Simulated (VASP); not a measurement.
Ta2N, 3 atoms in the cell. The structure is trigonal, space group P-3m1 (No. 164). The conventional cell has a = 3.267 Å, b = 3.267 Å, c = 4.539 Å, α = 90.00°, β = 90.00°, γ = 120.00°. Within 3.0 Å of Ta (site symmetry 3m) lie 3 N at 2.21 Å and 6 Ta at 2.93 to 2.98 Å. N (site symmetry -3m) has 6 Ta at 2.21 Å within 2.9 Å. 

* Program: VASP 6.6.1
* Task: single point
* Functional: PBEsol
* Potentials or basis: VASP PAW PBE potentials, release 64 (Ta_pv, N)
* Cutoff: 520 eV
* k mesh: 18 × 18 × 10
* Occupations: gaussian, width 0.15 eV
* Spin: no spin polarisation
* Dipole correction: no
* Further INCAR settings: ALGO = Normal; EDIFF = 1e-06; NBANDS = 20

Potentials or basis: VASP PAW PBE potentials, release 64 (Ta_pv, N).

Run with:

```sh
$ cat potpaw_PBE.64/Ta_pv/POTCAR potpaw_PBE.64/N/POTCAR > POTCAR
$ mpirun -np 1 vasp_std > vasp.out
```

Hardware: 1 thread of Intel(R) Xeon(R) 6975P-C (Granite Rapids), on a shared host.

Task: How long does it take, and how much memory?

Result: Wall time 66 s on 1 thread of Intel(R) Xeon(R) 6975P-C (Granite Rapids), on a shared host, peak memory 0.35 GiB. Counts: scf iterations 14, k points 330.
